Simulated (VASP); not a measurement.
# SrB2 (Fd-3m) in VASP: further runs

Runs on SrB2. Level: PBE. Tasks: single point, relaxation of cell and atoms.

Everything below comes from runs of VASP 6.6.1. Logs are shortened: lines on timing, memory, paths and dates and some standing lists are left out, and cuts for length are marked.

### 1 The cell of the first run

The structure is cubic, space group Fd-3m (No. 227). The conventional cell has a = 6.868 Å, b = 6.868 Å, c = 6.868 Å, α = 90.00°, β = 90.00°, γ = 90.00°. Sr (site symmetry -43m) has 12 B at 2.85 Å and 4 Sr at 2.97 Å within 3.8 Å. Within 3.2 Å of B (site symmetry -3m) lie 6 B at 2.43 Å and 6 Sr at 2.85 Å.

The cell was generated, and may not be a known phase.

### 2 Single point, PBE

Contents of INCAR:

```
SYSTEM = SrB2
PREC = Accurate ; ENCUT = 500
EDIFF = 1E-6 ; ISMEAR = 0
SIGMA = 0.1 ; LREAL = .FALSE.
LASPH = .TRUE. ; NELM = 120
ALGO = Normal ; ISIF = 2
LWAVE = .FALSE. ; LCHARG = .FALSE.
GGA = PE ; NBANDS = 25
GGA_COMPAT = .FALSE.
```

Contents of KPOINTS:

```
regular mesh
0
G
  4 4 4
  0 0 0
```

Contents of POSCAR:

```
SrB2
1.0
    0.0000000000      3.4340635691      3.4340635691
    3.4340635691      0.0000000000      3.4340635691
    3.4340635691      3.4340635691      0.0000000000
Sr B
2 4
Direct
    0.2500000000      0.2500000000      0.2500000000
    0.0000000000      0.0000000000      0.0000000000
    0.6250000000      0.6250000000      0.6250000000
    0.1250000000      0.6250000000      0.6250000000
    0.6250000000      0.1250000000      0.6250000000
    0.6250000000      0.6250000000      0.1250000000
```

Potentials or basis: VASP PAW PBE potentials, release 64 (Sr_sv, B).

Command:

```bash
$ cat potpaw_PBE.64/Sr_sv/POTCAR potpaw_PBE.64/B/POTCAR > POTCAR
$ mpirun -np 1 vasp_std > vasp.out
```

OUTCAR:

```text
SYSTEM = SrB2
   PREC = Accurate
   ENCUT = 500
   EDIFF = 1E-6
   ISMEAR = 0
   LREAL = .FALSE.
   LASPH = .TRUE.
   NELM = 120
   ISIF = 2
   GGA = PE

 ion  position               nearest neighbor table
   1  0.250  0.250  0.250-   4 2.85   5 2.85   6 2.85   3 2.85   4 2.85   5 2.85   3 2.85   4 2.85
                             3 2.85   5 2.85   6 2.85   6 2.85   2 2.97   2 2.97   2 2.97   2 2.97
   2  0.000  0.000  0.000-   4 2.85   5 2.85   6 2.85   4 2.85   3 2.85   4 2.85   5 2.85   3 2.85
                             5 2.85   3 2.85   6 2.85   6 2.85   1 2.97   1 2.97   1 2.97   1 2.97
   3  0.625  0.625  0.625-   1 2.85   1 2.85   1 2.85   2 2.85   2 2.85   2 2.85
   4  0.125  0.625  0.625-   1 2.85   2 2.85   1 2.85   1 2.85   2 2.85   2 2.85
   5  0.625  0.125  0.625-   1 2.85   2 2.85   1 2.85   1 2.85   2 2.85   2 2.85
   6  0.625  0.625  0.125-   1 2.85   2 2.85   1 2.85   1 2.85   2 2.85   2 2.85

  LATTYP: Found a face centered cubic cell.
 ALAT       =     6.8681271382

  Lattice vectors:

 A1 = (   0.0000000000,   3.4340635691,   3.4340635691)
 A2 = (   3.4340635691,   0.0000000000,   3.4340635691)
 A3 = (   3.4340635691,   3.4340635691,   0.0000000000)

Analysis of symmetry for initial positions (statically):
=====================================================================
 Subroutine PRICEL returns:
 Original cell was already a primitive cell.

 Routine SETGRP: Setting up the symmetry group for a
 face centered cubic supercell.

 Subroutine GETGRP returns: Found 48 space group operations
 (whereof 24 operations were pure point group operations)
 out of a pool of 48 trial point group operations.

The static configuration has the point symmetry T_d .
 The point group associated with its full space group is O_h .

Analysis of symmetry for dynamics (positions and initial velocities):
=====================================================================
 Subroutine PRICEL returns:
 Original cell was already a primitive cell.

 Routine SETGRP: Setting up the symmetry group for a
 face centered cubic supercell.

 Subroutine GETGRP returns: Found 48 space group operations
 (whereof 24 operations were pure point group operations)
 out of a pool of 48 trial point group operations.

The dynamic configuration has the point symmetry T_d .
 The point group associated with its full space group is O_h .

 Subroutine INISYM returns: Found 48 space group operations
 (whereof 24 operations are pure point group operations),
 and found     1 'primitive' translations

----------------------------------------------------------------------------------------

                                     Primitive cell

  volume of cell :      80.9944

  direct lattice vectors                    reciprocal lattice vectors
     0.000000000  3.434063569  3.434063569    -0.145600100  0.145600100  0.145600100
     3.434063569  0.000000000  3.434063569     0.145600100 -0.145600100  0.145600100
     3.434063569  3.434063569  0.000000000     0.145600100  0.145600100 -0.145600100

  length of vectors
     4.856499273  4.856499273  4.856499273     0.252186771  0.252186771  0.252186771

  position of ions in fractional coordinates (direct lattice)
     0.250000000  0.250000000  0.250000000
     0.000000000  0.000000000  0.000000000
     0.625000000  0.625000000  0.625000000
     0.125000000  0.625000000  0.625000000
     0.625000000  0.125000000  0.625000000
     0.625000000  0.625000000  0.125000000

  ion indices of the primitive-cell ions
   primitive index   ion index
                 1           1
                 2           2
                 3           3
                 4           4
                 5           5
                 6           6

----------------------------------------------------------------------------------------

 KPOINTS: regular mesh

Automatic generation of k-mesh.
 Grid dimensions read from file:
 generate k-points for:    4    4    4

 Generating k-lattice:

  Cartesian coordinates                     Fractional coordinates (reciprocal lattice)
    -0.036400025  0.036400025  0.036400025     0.250000000  0.000000000  0.000000000
     0.036400025 -0.036400025  0.036400025     0.000000000  0.250000000  0.000000000
     0.036400025  0.036400025 -0.036400025     0.000000000  0.000000000  0.250000000

  Length of vectors
     0.063046693  0.063046693  0.063046693

  Shift w.r.t. Gamma in fractional coordinates (k-lattice)
     0.000000000  0.000000000  0.000000000

 Subroutine IBZKPT returns following result:
 ===========================================

 Found      8 irreducible k-points:

 Following reciprocal coordinates:
            Coordinates               Weight
  0.000000  0.000000  0.000000      1.000000
  0.250000  0.000000  0.000000      8.000000
  0.500000  0.000000  0.000000      4.000000
  0.250000  0.250000  0.000000      6.000000
  0.500000  0.250000  0.000000     24.000000
 -0.250000  0.250000  0.000000     12.000000
  0.500000  0.500000  0.000000      3.000000
 -0.250000  0.500000  0.250000      6.000000
   k-points           NKPTS =      8   k-points in BZ     NKDIM =      8   number of bands    NBANDS=     25
   number of dos      NEDOS =    301   number of ions     NIONS =      6
   total plane-waves  NPLWV =  46656
   dimension x,y,z NGX =    36 NGY =   36 NGZ =   36
   dimension x,y,z NGXF=    72 NGYF=   72 NGZF=   72
   ions per type =               2   4
   NGX,Y,Z   is equivalent  to a cutoff of  12.32, 12.32, 12.32 a.u.
   NGXF,Y,Z  is equivalent  to a cutoff of  24.65, 24.65, 24.65 a.u.
 SYSTEM =  SrB2
   PREC   = accura    normal or accurate (medium, high low for compatibility)
   ISTART =      0    job   : 0-new  1-cont  2-samecut
   ICHARG =      2    charge: 1-file 2-atom 10-const
   ISPIN  =      1    spin polarized calculation?
   LNONCOLLINEAR =      F non collinear calculations
   LSORBIT =      F    spin-orbit coupling
   LASPH  =      T    aspherical Exc in radial PAW
   ENCUT  =  500.0 eV  36.75 Ry    6.06 a.u.   8.85  8.85  8.85*2*pi/ulx,y,z
   NELM   =    120;   NELMIN=  2; NELMDL= -5     # of ELM steps
   EDIFF  = 0.1E-05   stopping-criterion for ELM
   LREAL  =      F    real-space projection
[... 7 lines left out ...]
   TEBEG  =    0.0;   TEEND  =   0.0 temperature during run
   PSTRESS=    0.0 pullay stress
   NELECT =      32.0000    total number of electrons
   NUPDOWN=      -1.0000    fix difference up-down
   EMIN   =  10.00;   EMAX   =-10.00  energy-range for DOS
   EFERMI =   0.00;   METHOD = LEGACY
   ISMEAR =     0;   SIGMA  =   0.10  broadening in eV -4-tet -1-fermi 0-gaus
   EFERMI_NEDOS =   21; number of points for ismear=-14 and -15
   IALGO  =     38    algorithm
   IMIX   =      4    mixing-type and parameters
     AMIX     =   0.40;   BMIX     =  1.00
     AMIX_MAG =   1.60;   BMIX_MAG =  1.00
  volume/ion in A,a.u.               =      13.50        91.10
  Fermi-wavevector in a.u.,A,eV,Ry     =   1.201268  2.270067 19.633809  1.443044
  Thomas-Fermi vector in A             =   2.337081
   LORBIT       =      0    0 simple, 1 ext, 2 COOP (PROOUT), +10 PAW based schemes
   GGA     = PE    functional components
   LHFCALC =     F    Hartree Fock is set to
   AEXX    =    0.0000 exact exchange contribution
   IVDW    =     0    specifies the selected vdW correction
   LEPSILON=     F    determine dielectric tensor
   LRPA    =     F    only Hartree local field effects (RPA)
 non-spin polarized calculation
 Gauss-broadening in eV      SIGMA  =   0.10
  energy-cutoff  :      500.00
  volume of cell :       80.99
 maximum number of plane-waves:      2085
   NGX = 17   NGY = 17   NGZ = 17

 number of electron      32.0000000 magnetization

 Free energy of the ion-electron system (eV)
  ---------------------------------------------------
  ext. energy  EPLUGINS =         0.00000000
  ---------------------------------------------------
  free energy    TOTEN  =       -23.24358276 eV

  energy without entropy =      -23.21782998  energy(sigma->0) =      -23.23070637

 E-fermi :   4.4914     XC(G=0): -10.9753

 val. band max:        4.4265299814   @ k =   0.2500   0.0000   0.0000
 cond. band min:       4.4955591594   @ k =   0.5000   0.2500   0.0000
 fundamental gap:      0.0690291780
 Fermi energy:         4.4913926086

 k-point     1 :       0.0000    0.0000    0.0000
  band No.  band energies     occupation
      1     -29.9134      2.00000
      2     -29.2638      2.00000
      3     -12.3905      2.00000
      4     -12.3905      2.00000
      5     -12.3905      2.00000
      6     -11.4171      2.00000
[... 17 lines left out ...]
     24      11.0277      0.00000
     25      11.0277      0.00000

 k-point     2 :       0.2500    0.0000    0.0000
  band No.  band energies     occupation
      1     -29.8472      2.00000
      2     -29.3340      2.00000
      3     -12.5320      2.00000
      4     -12.5016      2.00000
      5     -12.5016      2.00000
      6     -11.3713      2.00000
[... 17 lines left out ...]
     24      11.1274      0.00000
     25      11.5987      0.00000

 k-point     3 :       0.5000    0.0000    0.0000
  band No.  band energies     occupation
      1     -29.7546      2.00000
      2     -29.4306      2.00000
      3     -12.6868      2.00000
      4     -12.5933      2.00000
      5     -12.5933      2.00000
      6     -11.2818      2.00000
[... 17 lines left out ...]
     24      10.7517      0.00000
     25      11.1460      0.00000

 k-point     4 :       0.2500    0.2500    0.0000
  band No.  band energies     occupation
      1     -29.8208      2.00000
      2     -29.3618      2.00000
      3     -12.6307      2.00000
      4     -12.6307      2.00000
      5     -12.2769      2.00000
      6     -11.6602      2.00000
[... 17 lines left out ...]
     24      10.2529      0.00000
     25      10.5246      0.00000

 k-point     5 :       0.5000    0.2500    0.0000
  band No.  band energies     occupation
      1     -29.7079      2.00000
      2     -29.4787      2.00000
      3     -12.8466      2.00000
      4     -12.7081      2.00000
      5     -12.2391      2.00000
      6     -11.6733      2.00000
[... 17 lines left out ...]
     24       9.8852      0.00000
     25      10.7654      0.00000

 k-point     6 :      -0.2500    0.2500    0.0000
  band No.  band energies     occupation
      1     -29.7548      2.00000
      2     -29.4305      2.00000
      3     -12.8337      2.00000
      4     -12.5951      2.00000
      5     -12.3453      2.00000
      6     -11.5300      2.00000
[... 17 lines left out ...]
     24      10.2984      0.00000
     25      10.7708      0.00000

 k-point     7 :       0.5000    0.5000    0.0000
  band No.  band energies     occupation
      1     -29.5939      2.00000
      2     -29.5939      2.00000
      3     -12.8074      2.00000
      4     -12.8074      2.00000
      5     -12.0143      2.00000
      6     -12.0143      2.00000
[... 17 lines left out ...]
     24       9.4628      0.00000
     25      12.2370      0.00000

 k-point     8 :      -0.2500    0.5000    0.2500
  band No.  band energies     occupation
      1     -29.5939      2.00000
      2     -29.5939      2.00000
      3     -12.8478      2.00000
      4     -12.8478      2.00000
      5     -11.9416      2.00000
      6     -11.9416      2.00000
[... 17 lines left out ...]
     24      10.0350      0.00000
     25      10.0636      0.00000

------------------------ aborting loop because EDIFF is reached ----------------------------------------

  FORCE on cell =-STRESS in cart. coord.  units (eV):
  Direction    XX          YY          ZZ          XY          YZ          ZX
  --------------------------------------------------------------------------------------
  -------------------------------------------------------------------------------------
  Total        0.1659463      0.1659463      0.1659463      0.0000000      0.0000000     -0.0000000
  in kB        3.2826400      3.2826400      3.2826400      0.0000000      0.0000000     -0.0000000
  external PRESSURE =       3.2826400 kB  Pullay stress =       0.0000000 kB

 VOLUME and BASIS-vectors are now :
 -----------------------------------------------------------------------------
  energy-cutoff  :      500.00
  volume of cell :       80.99
      direct lattice vectors                 reciprocal lattice vectors
     0.000000000  3.434063569  3.434063569    -0.145600100  0.145600100  0.145600100
     3.434063569  0.000000000  3.434063569     0.145600100 -0.145600100  0.145600100
     3.434063569  3.434063569  0.000000000     0.145600100  0.145600100 -0.145600100

 POSITION                                       TOTAL-FORCE (eV/Angst)
 -----------------------------------------------------------------------------------
      1.71703      1.71703      1.71703         0.000000      0.000000      0.000000
      0.00000      0.00000      0.00000        -0.000000     -0.000000     -0.000000
      4.29258      4.29258      4.29258         0.000000     -0.000000      0.000000
      4.29258      2.57555      2.57555         0.000000     -0.000000     -0.000000
      2.57555      4.29258      2.57555         0.000000     -0.000000      0.000000
      2.57555      2.57555      4.29258         0.000000     -0.000000     -0.000000
 -----------------------------------------------------------------------------------
    total drift:                               -0.000000     -0.000000     -0.000000

  FREE ENERGIE OF THE ION-ELECTRON SYSTEM (eV)
  ---------------------------------------------------
  free  energy   TOTEN  =       -23.2435827636 eV

  energy  without entropy=      -23.2178299791  energy(sigma->0) =      -23.23070637
```

Wall time 19 s (1 thread of Intel Xeon 8259CL, shared host); peak memory 0.2 GiB.

Results:

```yaml
Free_energy: -23.2436 eV
Pressure: 0.3 GPa
Band_gap_on_the_k_mesh: zero (bands 16 and 17 overlap by 3.18 eV)
```

Caveat: the k points lie up to 0.40 Å⁻¹ apart, too coarse for converged energies and pressures of a metal.

[end of part 1 of 2]

The gap in the log of VASP goes by the Fermi energy; the results here count the filled bands.